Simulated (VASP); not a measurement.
# Pd4WS2 (an interface model) in VASP: single point with PBEsol+D4

Aim: the single point of Pd4WS2 (an interface model) with PBEsol+D4.

All numbers are computed with VASP 6.6.1; they aren't measurements. Logs are shortened: lines on timing, memory, paths and dates and some standing lists are left out, and cuts for length are marked.

### 1 The cell of the first run

The cell holds layers of an interface, 21 atoms: a = 5.423 Å, b = 5.423 Å, c = 24.493 Å, α = 90.00°, β = 90.00°, γ = 120.00°.

### 2 Single point, PBEsol+D4

The input, INCAR:

```
SYSTEM = Pd4WS2
PREC     = Accurate       ! precision mode
ENCUT    = 400            ! plane-wave cutoff, eV
EDIFF    = 1E-6           ! SCF threshold, eV
ISMEAR   = 1              ! smearing method
SIGMA    = 0.1            ! smearing width, eV
LREAL    = .FALSE.        ! projectors in reciprocal space
LASPH    = .TRUE.         ! aspherical terms in the spheres
NELM     = 120            ! most SCF steps
ALGO     = Normal         ! electronic algorithm
ISIF     = 2              ! what is computed and relaxed
LWAVE    = .FALSE.        ! write WAVECAR
LCHARG   = .FALSE.        ! write CHGCAR
LDIPOL   = .TRUE.       
IDIPOL   = 3            
DIPOL    = 0.5 0.5 0.483
GGA      = PS             ! functional
IVDW     = 13             ! dispersion correction
NBANDS   = 115            ! bands
GGA_COMPAT= .FALSE.      
NELMDL   = -8
```

The input, KPOINTS:

```
regular mesh
0
G
  6 6 1
  0 0 0
```

The input, POSCAR:

```
Pd4WS2
1.0
    0.0000000285      5.4225971404      0.0000000000
   -4.6961068924     -2.7112985455      0.0000000000
    0.0000000000      0.0000000000     24.4930624751
Pd S W
12 6 3
Direct
    0.0000000000      0.0000000000      0.2857952127
    1.0000000000      0.5000000000      0.2857952127
    0.5000000000      0.0000000000      0.2857952127
    0.5000000000      0.5000000000      0.2857952127
    0.3333333333      0.1666666667      0.3770872807
    0.3341920464      0.6641675301      0.3778185286
    0.8299754837      0.1658079536      0.3778185286
    0.8358324699      0.6700245163      0.3778185286
    0.6664359956      0.3387143379      0.4699161315
    0.6666666667      0.8333333333      0.4707100158
    0.1612856621      0.3277216578      0.4699161315
    0.1722783422      0.8335640044      0.4699161315
    0.3331312733      0.8332758931      0.5590847220
    0.0001446198      0.1668687267      0.5590847220
    0.6667241069      0.4998553802      0.5590847220
    0.3332725675      0.8333798076      0.6880364231
    0.0001072401      0.1667274325      0.6880364231
    0.6666201924      0.4998927599      0.6880364231
    0.6667226115      0.1662991305      0.6239240535
    0.3337008695      0.5004234809      0.6239240535
   -0.0004234809      0.8332773885      0.6239240535
```

Potentials or basis: VASP PAW PBE potentials, release 64 (Pd, S, W_sv).

Run with:

```bash
$ cat potpaw_PBE.64/Pd/POTCAR potpaw_PBE.64/S/POTCAR potpaw_PBE.64/W_sv/POTCAR > POTCAR
$ mpirun -np 1 vasp_std > vasp.out
```

OUTCAR:

```text
SYSTEM = Pd4WS2
   PREC = Accurate
   ENCUT = 400
   EDIFF = 1E-6
   ISMEAR = 1
   LREAL = .FALSE.
   LASPH = .TRUE.
   NELM = 120
   ISIF = 2
   GGA = PS
   IVDW = 13
   NELMDL = -8

 ion  position               nearest neighbor table
   1  0.000  0.000  0.286-   3 2.71   3 2.71   2 2.71   2 2.71   4 2.71   4 2.71   5 2.73   8 2.74
                             7 2.75
   2  0.000  0.500  0.286-   4 2.71   4 2.71   1 2.71   1 2.71   3 2.71   3 2.71   8 2.75   6 2.75
                             7 2.75
   3  0.500  0.000  0.286-   1 2.71   1 2.71   4 2.71   4 2.71   2 2.71   2 2.71   5 2.73   7 2.74
                             6 2.75
   4  0.500  0.500  0.286-   2 2.71   2 2.71   3 2.71   3 2.71   1 2.71   1 2.71   5 2.73   6 2.74
                             8 2.75
   5  0.333  0.167  0.377-   6 2.70   8 2.70   7 2.70   7 2.73   8 2.73   6 2.73   1 2.73   4 2.73
                             3 2.73  11 2.76   9 2.76  12 2.76
   6  0.334  0.664  0.378-   5 2.70   8 2.70   7 2.70   8 2.72   7 2.72   5 2.73   4 2.74  12 2.74
                             2 2.75   3 2.75  11 2.75  10 2.76
   7  0.830  0.166  0.378-   5 2.70   8 2.70   6 2.70   8 2.72   6 2.72   5 2.73   3 2.74  11 2.74
                             2 2.75   1 2.75   9 2.75  10 2.76
   8  0.836  0.670  0.378-   5 2.70   6 2.70   7 2.70   6 2.72   7 2.72   5 2.73   1 2.74   9 2.74
                             2 2.75   4 2.75  12 2.75  10 2.76
   9  0.666  0.339  0.470-  15 2.35  10 2.68  11 2.71  12 2.71  11 2.71  12 2.71   8 2.74  10 2.74
[... 5 lines left out ...]
  12  0.172  0.834  0.470-  13 2.35  10 2.68  11 2.71   9 2.71  11 2.71   9 2.71   6 2.74  10 2.74
                             8 2.75   5 2.76
  13  0.333  0.833  0.559-  12 2.35  20 2.41  19 2.41  21 2.41  10 2.82
  14  0.000  0.167  0.559-  11 2.35  19 2.41  21 2.41  20 2.41  10 2.82
  15  0.667  0.500  0.559-   9 2.35  21 2.41  20 2.41  19 2.41  10 2.82
  16  0.333  0.833  0.688-  20 2.39  19 2.39  21 2.40
  17  0.000  0.167  0.688-  19 2.39  21 2.39  20 2.40
  18  0.667  0.500  0.688-  21 2.39  20 2.39  19 2.40
  19  0.667  0.166  0.624-  17 2.39  16 2.39  18 2.40  14 2.41  13 2.41  15 2.41  21 3.13  20 3.13
                            20 3.13  21 3.13  20 3.13  21 3.13
  20  0.334  0.500  0.624-  16 2.39  18 2.39  17 2.40  13 2.41  15 2.41  14 2.41  21 3.13  19 3.13
                            21 3.13  19 3.13  19 3.13  21 3.13
  21  1.000  0.833  0.624-  18 2.39  17 2.39  16 2.40  15 2.41  14 2.41  13 2.41  19 3.13  20 3.13
                            20 3.13  19 3.13  19 3.13  20 3.13

  LATTYP: Found a hexagonal cell.
 ALAT       =     5.4225971404
 C/A-ratio  =     4.5168508449

  Lattice vectors:

 A1 = (   0.0000000285,   5.4225971404,   0.0000000000)
 A2 = (  -4.6961068924,  -2.7112985455,   0.0000000000)
 A3 = (   0.0000000000,   0.0000000000,  24.4930624751)

Analysis of symmetry for initial positions (statically):
=====================================================================
 Subroutine PRICEL returns:
 Original cell was already a primitive cell.

 Routine SETGRP: Setting up the symmetry group for a
 hexagonal supercell.

 Subroutine GETGRP returns: Found  3 space group operations
 (whereof  1 operations were pure point group operations)
 out of a pool of 24 trial point group operations.

The static configuration has the point symmetry C_1 .
 The point group associated with its full space group is C_3 .

Analysis of symmetry for dynamics (positions and initial velocities):
=====================================================================
 Subroutine PRICEL returns:
 Original cell was already a primitive cell.

 Routine SETGRP: Setting up the symmetry group for a
 hexagonal supercell.

 Subroutine GETGRP returns: Found  3 space group operations
 (whereof  1 operations were pure point group operations)
 out of a pool of 24 trial point group operations.

The dynamic configuration has the point symmetry C_1 .
 The point group associated with its full space group is C_3 .

 Subroutine INISYM returns: Found  3 space group operations
 (whereof  1 operations are pure point group operations),
 and found     1 'primitive' translations

----------------------------------------------------------------------------------------

                                     Primitive cell

  volume of cell :     623.7182

  direct lattice vectors                    reciprocal lattice vectors
     0.000000029  5.422597140  0.000000000    -0.106471170  0.184413479  0.000000000
    -4.696106892 -2.711298546  0.000000000    -0.212942343  0.000000001  0.000000000
     0.000000000  0.000000000 24.493062475     0.000000000  0.000000000  0.040827888

  length of vectors
     5.422597140  5.422597140 24.493062475     0.212942343  0.212942343  0.040827888

[... 59 lines left out ...]
    -0.035490390  0.000000000  0.000000000     0.000000000  0.166666667  0.000000000
     0.000000000  0.000000000  0.040827888     0.000000000  0.000000000  1.000000000

  Length of vectors
     0.035490390  0.035490390  0.040827888

  Shift w.r.t. Gamma in fractional coordinates (k-lattice)
     0.000000000  0.000000000  0.000000000

 Subroutine IBZKPT returns following result:
 ===========================================

 Found      8 irreducible k-points:

 Following reciprocal coordinates:
            Coordinates               Weight
  0.000000  0.000000  0.000000      1.000000
  0.166667 -0.000000  0.000000      6.000000
  0.333333 -0.000000  0.000000      6.000000
  0.500000  0.000000  0.000000      3.000000
  0.166667  0.166667  0.000000      6.000000
  0.333333  0.166667  0.000000      6.000000
 -0.333333  0.500000  0.000000      6.000000
  0.333333  0.333333  0.000000      2.000000
   k-points           NKPTS =      8   k-points in BZ     NKDIM =      8   number of bands    NBANDS=    115
   number of dos      NEDOS =    301   number of ions     NIONS =     21
   total plane-waves  NPLWV = 207360
   dimension x,y,z NGX =    36 NGY =   36 NGZ =  160
   dimension x,y,z NGXF=    72 NGYF=   72 NGZF=  320
   ions per type =              12   6   3
   NGX,Y,Z   is equivalent  to a cutoff of  11.04, 11.04, 10.86 a.u.
   NGXF,Y,Z  is equivalent  to a cutoff of  22.07, 22.07, 21.72 a.u.
 SYSTEM =  Pd4WS2
   PREC   = accura    normal or accurate (medium, high low for compatibility)
   ISTART =      0    job   : 0-new  1-cont  2-samecut
   ICHARG =      2    charge: 1-file 2-atom 10-const
   ISPIN  =      1    spin polarized calculation?
   LNONCOLLINEAR =      F non collinear calculations
   LSORBIT =      F    spin-orbit coupling
   LASPH  =      T    aspherical Exc in radial PAW
   ENCUT  =  400.0 eV  29.40 Ry    5.42 a.u.   8.84  8.84 39.94*2*pi/ulx,y,z
   NELM   =    120;   NELMIN=  2; NELMDL= -8     # of ELM steps
   EDIFF  = 0.1E-05   stopping-criterion for ELM
   LREAL  =      F    real-space projection
[... 7 lines left out ...]
   TEBEG  =    0.0;   TEEND  =   0.0 temperature during run
   PSTRESS=    0.0 pullay stress
   NELECT =     198.0000    total number of electrons
   NUPDOWN=      -1.0000    fix difference up-down
   EMIN   =  10.00;   EMAX   =-10.00  energy-range for DOS
   EFERMI =   0.00;   METHOD = LEGACY
   ISMEAR =     1;   SIGMA  =   0.10  broadening in eV -4-tet -1-fermi 0-gaus
   EFERMI_NEDOS =   21; number of points for ismear=-14 and -15
   IALGO  =     38    algorithm
   IMIX   =      4    mixing-type and parameters
     AMIX     =   0.40;   BMIX     =  1.00
     AMIX_MAG =   1.60;   BMIX_MAG =  1.00
  volume/ion in A,a.u.               =      29.70       200.43
  Fermi-wavevector in a.u.,A,eV,Ry     =   1.116779  2.110406 16.969111  1.247194
  Thomas-Fermi vector in A             =   2.253396
   LORBIT       =      0    0 simple, 1 ext, 2 COOP (PROOUT), +10 PAW based schemes
   GGA     = PS    functional components
   LHFCALC =     F    Hartree Fock is set to
   AEXX    =    0.0000 exact exchange contribution
   IVDW    =    13    specifies the selected vdW correction
   LEPSILON=     F    determine dielectric tensor
   LRPA    =     F    only Hartree local field effects (RPA)
 non-spin polarized calculation
 Methfessel and Paxton  Order N= 1 SIGMA  =   0.10
  energy-cutoff  :      400.00
  volume of cell :      623.72
 maximum number of plane-waves:     11356
   NGX = 17   NGY = 17   NGZ = 79

 dipolmoment           0.000000      0.000000      0.014416 electrons x Angstroem

 number of electron     198.0000094 magnetization

 dipolmoment           0.000000      0.000000     -0.093370 electrons x Angstroem

 Free energy of the ion-electron system (eV)
  ---------------------------------------------------
  ext. energy  EPLUGINS =         0.00000000
  ---------------------------------------------------
  free energy    TOTEN  =      -143.25863953 eV

  energy without entropy =     -143.24902278  energy(sigma->0) =     -143.25543395

 E-fermi :   2.3934     XC(G=0):  -7.1056

 val. band max:        2.3875137309   @ k =  -0.3333   0.5000   0.0000
 cond. band min:       2.4151877191   @ k =   0.1667   0.1667   0.0000
 fundamental gap:      0.0276739882
 Fermi energy:         2.3933909671

 k-point     1 :       0.0000    0.0000    0.0000
  band No.  band energies     occupation
      1     -72.4314      2.00000
      2     -72.4072      2.00000
      3     -72.4072      2.00000
      4     -36.8164      2.00000
      5     -36.8164      2.00000
      6     -36.7781      2.00000
[... 901 lines left out ...]
    110       4.2359     -0.00000
    111       4.2374     -0.00000
 [bands above 111 left out]

------------------------ aborting loop because EDIFF is reached ----------------------------------------

 vacuum level on the upper side and lower side of the slab       (xc-potential included)        -0.899        -0.295

  DFT-D4 for vdW energy calculation

  Edisp (eV):   -5.03960

  FORCE on cell =-STRESS in cart. coord.  units (eV):
  Direction    XX          YY          ZZ          XY          YZ          ZX
  --------------------------------------------------------------------------------------
  -------------------------------------------------------------------------------------
  Total      -3.74520    -3.74520    -0.71264    -0.00000    -0.00000     0.00000
  in kB      -9.62050    -9.62050    -1.83060    -0.00000    -0.00000     0.00000
  external pressure =       -7.02 kB  Pullay stress =        0.00 kB

 VOLUME and BASIS-vectors are now :
 -----------------------------------------------------------------------------
  energy-cutoff  :      400.00
  volume of cell :      623.72
      direct lattice vectors                 reciprocal lattice vectors
     0.000000029  5.422597140  0.000000000    -0.106471170  0.184413479  0.000000000
    -4.696106892 -2.711298546  0.000000000    -0.212942343  0.000000001  0.000000000
     0.000000000  0.000000000 24.493062475     0.000000000  0.000000000  0.040827888

 POSITION                                       TOTAL-FORCE (eV/Angst)
 -----------------------------------------------------------------------------------
      0.00000      0.00000      7.00000        -0.011031     -0.039878     -0.021133
     -2.34805     -1.35565      7.00000        -0.000000      0.000000      0.071110
      0.00000      2.71130      7.00000         0.040051      0.010386     -0.021133
     -2.34805      1.35565      7.00000        -0.029020      0.029493     -0.021133
     -0.78268      1.35565      9.23602        -0.000000      0.000000     -0.001439
     -3.11900      0.01143      9.25393        -0.001595     -0.013813      0.004388
[... 13 lines left out ...]
     -2.35004      0.45273     15.28181         0.045088     -0.025694      0.088217
     -3.91316      3.16104     15.28181        -0.000292      0.051894      0.088217
 -----------------------------------------------------------------------------------
    total drift:                                0.000005     -0.000002     -0.008032

  FREE ENERGIE OF THE ION-ELECTRON SYSTEM (eV)
  ---------------------------------------------------
  free  energy   TOTEN  =      -148.2982361708 eV

  energy  without entropy=     -148.2886194209  energy(sigma->0) =     -148.29503059

 vacuum level on the upper side and lower side of the slab         6.591         7.215
```

It took 36 min on 1 thread of Oxide Virtual Turin-like, shared host; peak memory 0.6 GiB.

What came out:

* Free energy: -148.2982 eV
* Largest force: 0.102 eV/Å
* Band gap on the k mesh: zero (bands 99 and 100 overlap by 0.62 eV)
* Dispersion energy per atom: -0.240 eV

Forces in eV/Å, atoms in the order of the input:
```
Pd  -0.011 -0.040 -0.021
Pd   0.000  0.000  0.071
Pd   0.040  0.010 -0.021
Pd  -0.029  0.029 -0.021
Pd   0.000  0.000 -0.001
Pd  -0.002 -0.014  0.004
Pd  -0.011  0.008  0.004
Pd   0.013  0.006  0.004
Pd  -0.042 -0.003 -0.013
Pd   0.000  0.000 -0.046
Pd   0.024 -0.035 -0.013
Pd   0.019  0.038 -0.013
S    0.002  0.005 -0.049
S    0.003 -0.004 -0.049
S   -0.005 -0.001 -0.049
S    0.000 -0.015 -0.017
S   -0.013  0.007 -0.017
S    0.013  0.007 -0.017
W   -0.045 -0.026  0.088
W    0.045 -0.026  0.088
W    0.000  0.052  0.088
```

Caveat: the PAW data sets were made with another functional, which shifts forces and pressure a little; spin-orbit coupling is left out, which moves the levels of the heavy elements.

The gap in the log of VASP goes by the Fermi energy; the results here count the filled bands.